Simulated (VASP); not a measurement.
# Ta2Ga (I4/mmm) in VASP: notebook, part 2 of 2

VASP 6.6.1.

### 3 Single point, PBE

This run uses another cell than the first one, of 17.30 Å³/atom.

INCAR reads:

```
PREC = Accurate
ENCUT = 520
EDIFF = 1E-6
ISMEAR = 0
SIGMA = 0.1
LREAL = F
LASPH = T
NELM = 100
ALGO = Fast
ISIF = 2
LWAVE = F
LCHARG = T
GGA = PE
LELF = T
LVHAR = T
NBANDS = 24
```

KPOINTS reads:

```
regular mesh
0
Gamma
  18 18 18
```

POSCAR reads:

```
Ta2Ga
1.0
   -1.7177663658      1.7177663658      4.3970774178
    1.7177663658     -1.7177663658      4.3970774178
    1.7177663658      1.7177663658     -4.3970774178
Ta Ga
2 1
Direct
    0.6654439239      0.6654439239      0.0000000000
    0.3345560761      0.3345560761      0.0000000000
    0.0000000000      0.0000000000      0.0000000000
```

Potentials or basis: VASP PAW PBE potentials, release 64 (Ta_pv, Ga_d).

Started as:

```sh
$ cat potpaw_PBE.64/Ta_pv/POTCAR potpaw_PBE.64/Ga_d/POTCAR > POTCAR
$ mpirun -np 1 vasp_std > vasp.out
```

OUTCAR:

```text
PREC = Accurate
   ENCUT = 520
   EDIFF = 1E-6
   ISMEAR = 0
   LREAL = F
   LASPH = T
   NELM = 100
   ISIF = 2
   GGA = PE

 ion  position               nearest neighbor table
   1  0.665  0.665  0.000-   3 2.83   3 2.83   3 2.83   3 2.83   2 2.85   2 2.85   2 2.85   2 2.85
                             2 2.91   3 2.94
   2  0.335  0.335  0.000-   3 2.83   3 2.83   3 2.83   3 2.83   1 2.85   1 2.85   1 2.85   1 2.85
                             1 2.91   3 2.94
   3  0.000  0.000  0.000-   2 2.83   1 2.83   1 2.83   1 2.83   1 2.83   2 2.83   2 2.83   2 2.83
                             1 2.94   2 2.94

  LATTYP: Found a body centered tetragonal cell.
 ALAT       =     3.4355327316
 C/A-ratio  =     2.5597645322

  Lattice vectors:

 A1 = (  -1.7177663658,   1.7177663658,   4.3970774178)
 A2 = (   1.7177663658,  -1.7177663658,   4.3970774178)
 A3 = (   1.7177663658,   1.7177663658,  -4.3970774178)

Analysis of symmetry for initial positions (statically):
=====================================================================
 Subroutine PRICEL returns:
 Original cell was already a primitive cell.

 Routine SETGRP: Setting up the symmetry group for a
[... 171 lines left out ...]

 E-fermi :   6.0862     XC(G=0): -12.4087

 val. band max:        6.0859929017   @ k =  -0.3333   0.5000   0.2778
 cond. band min:       6.0863412456   @ k =  -0.2222  -0.3333   0.0556
 fundamental gap:      0.0003483439
 Fermi energy:         6.0861925303

 k-point     1 :       0.0000    0.0000    0.0000
  band No.  band energies     occupation
      1     -28.2792      2.00000
      2     -28.1401      2.00000
      3     -28.1401      2.00000
      4     -27.7028      2.00000
      5     -27.7028      2.00000
      6     -27.6268      2.00000
[... 637 lines left out ...]
     23      10.7341      0.00000
     24      12.0956      0.00000

 [... further k-points ...]

------------------------ aborting loop because EDIFF is reached ----------------------------------------

  FORCE on cell =-STRESS in cart. coord.  units (eV):
  Direction    XX          YY          ZZ          XY          YZ          ZX
  --------------------------------------------------------------------------------------
  -------------------------------------------------------------------------------------
  Total        0.0403388      0.0403388      0.0650015      0.0000000      0.0000000     -0.0000000
  in kB        1.2453215      1.2453215      2.0066972      0.0000000      0.0000000     -0.0000000
  external PRESSURE =       1.4991134 kB  Pullay stress =       0.0000000 kB

 VOLUME and BASIS-vectors are now :
 -----------------------------------------------------------------------------
  energy-cutoff  :      520.00
  volume of cell :       51.90
      direct lattice vectors                 reciprocal lattice vectors
    -1.717766366  1.717766366  4.397077418     0.000000000  0.291075672  0.113711894
     1.717766366 -1.717766366  4.397077418     0.291075672  0.000000000  0.113711894
     1.717766366  1.717766366 -4.397077418     0.291075672  0.291075672  0.000000000

 POSITION                                       TOTAL-FORCE (eV/Angst)
 -----------------------------------------------------------------------------------
      0.00000      0.00000      5.85202         0.000000      0.000000      0.012854
      0.00000      0.00000      2.94214        -0.000000     -0.000000     -0.012854
      0.00000      0.00000      0.00000        -0.000000     -0.000000     -0.000000
 -----------------------------------------------------------------------------------
    total drift:                                0.000000     -0.000000     -0.000000

  FREE ENERGIE OF THE ION-ELECTRON SYSTEM (eV)
  ---------------------------------------------------
  free  energy   TOTEN  =       -26.8848964404 eV

  energy  without entropy=      -26.8726196252  energy(sigma->0) =      -26.87875803
```

OSZICAR:

```text
N       E                     dE             d eps       ncg     rms          rms(c)
DAV:   1     0.269219066448E+03    0.26922E+03   -0.18822E+04 25584   0.210E+03
DAV:   2    -0.105151935983E+02   -0.27973E+03   -0.27269E+03 25224   0.485E+02
DAV:   3    -0.276222219789E+02   -0.17107E+02   -0.16713E+02 29104   0.103E+02
DAV:   4    -0.279618507387E+02   -0.33963E+00   -0.33832E+00 26576   0.151E+01
DAV:   5    -0.279701803870E+02   -0.83296E-02   -0.83238E-02 29672   0.218E+00    0.181E+01
RMM:   6    -0.270700602272E+02    0.90012E+00   -0.11913E+00 28537   0.751E+00    0.868E+00
RMM:   7    -0.268929571224E+02    0.17710E+00   -0.13220E+00 31232   0.711E+00    0.695E-01
RMM:   8    -0.268827651736E+02    0.10192E-01   -0.10145E-01 30720   0.196E+00    0.687E-01
RMM:   9    -0.268845741321E+02   -0.18090E-02   -0.26821E-02 37984   0.845E-01    0.161E-01
RMM:  10    -0.268848072034E+02   -0.23307E-03   -0.44320E-03 35220   0.352E-01    0.758E-02
RMM:  11    -0.268848629099E+02   -0.55707E-04   -0.13487E-03 34037   0.172E-01    0.366E-02
RMM:  12    -0.268848823102E+02   -0.19400E-04   -0.35864E-04 36056   0.922E-02    0.225E-02
RMM:  13    -0.268848920845E+02   -0.97742E-05   -0.10859E-04 33540   0.494E-02    0.228E-02
RMM:  14    -0.268848942656E+02   -0.21811E-05   -0.53519E-05 31926   0.341E-02    0.102E-02
RMM:  15    -0.268848959031E+02   -0.16376E-05   -0.17439E-05 27675   0.175E-02    0.115E-02
RMM:  16    -0.268848964404E+02   -0.53724E-06   -0.58973E-06 25277   0.115E-02
   1 F= -.26884896E+02 E0= -.26878758E+02  d E =-.122768E-01
```

stdout:

```text
POSCAR found type information on POSCAR TaGa
 POSCAR found :  2 types and       3 ions
 scaLAPACK will be used
 LDA part: xc-table for (Slater+PW92), standard interpolation
 POSCAR, INCAR and KPOINTS ok, starting setup
 FFT: planning ... GRIDC
 FFT: planning ... GRID_SOFT
 FFT: planning ... GRID
 WAVECAR not read
 entering main loop
WARNING in EDDRMM: call to ZHEGV failed, returncode =   8  4     19
```

Wall time 10 min (1 thread of Intel Xeon Platinum 8559C (Emerald Rapids), shared host); peak memory 0.68 GiB.

Results:

```yaml
Free_energy: -26.8849 eV
Pressure: 0.1 GPa
Largest_force: 0.013 eV/Å
Band_gap_on_the_k_mesh: zero (an odd number of electrons rules out a gap without spin polarisation)
```

Forces in eV/Å, atoms in the order of the input:
```
Ta   0.000  0.000  0.013
Ta   0.000  0.000 -0.013
Ga   0.000  0.000  0.000
```

Levels at points of the mesh, in eV from the Fermi level:
| k point | band 15 | band 16 | band 17 | band 18 | band 19 | band 20 |
| --- | --- | --- | --- | --- | --- | --- |
| (0.00, 0.00, 0.00) | -1.08 | -0.08 | -0.08 | 0.55 | 0.65 | 1.38 |
| (0.50, 0.00, 0.00) | -2.07 | -1.17 | -0.78 | -0.14 | 1.79 | 2.35 |
| (0.50, 0.50, 0.00) | -3.04 | -0.82 | -0.65 | -0.44 | 2.19 | 2.77 |
| (0.50, 0.50, 0.50) | -2.16 | -0.29 | -0.29 | 0.82 | 1.79 | 3.57 |

Caveat: spin-orbit coupling is left out, which moves the levels of the heavy elements.
